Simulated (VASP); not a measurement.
Input of a VASP 6.6.1 run:

File INCAR:

```
SYSTEM = Co
AGGAC = 1.0
AGGAX = 1.0
ALDAC = 0.0
ALDAX = 1.0
ALGO = Normal
EDIFF = 1E-6
ENCUT = 520
GGA = B5
ISIF = 2
ISMEAR = -1
LASPH = .TRUE.
LCHARG = .FALSE.
LREAL = .FALSE.
LWAVE = .FALSE.
NBANDS = 10
NELM = 60
PREC = Accurate
SIGMA = 0.1
```

The input KPOINTS:

```
k-points
0
G
  18 18 18
  0 0 0
```

POSCAR

```
Co
1.0
   -1.3451712529      1.3451712529      1.3451712529
    1.3451712529     -1.3451712529      1.3451712529
    1.3451712529      1.3451712529     -1.3451712529
Co
1
Direct
    0.0000000000      0.0000000000      0.0000000000
```

Potentials or basis: VASP PAW PBE potentials, release 64 (Co).

Launch:

```console
$ cat potpaw_PBE.64/Co/POTCAR > POTCAR
$ mpirun -np 1 vasp_std > vasp.out
```

Q: What does it give for the pressure?

A: 35.0 GPa.

Caveat: the PAW data sets were made with another functional, which shifts forces and pressure a little; the run has no spin polarisation. Spin polarisation is off, so any magnetic state and its effect on volume and gap are missing.

Timing: the BLYP single point behind this took 12 s of wall time on one MPI rank of Intel Xeon 6975P-C. The host was shared with other jobs, which can slow a run.
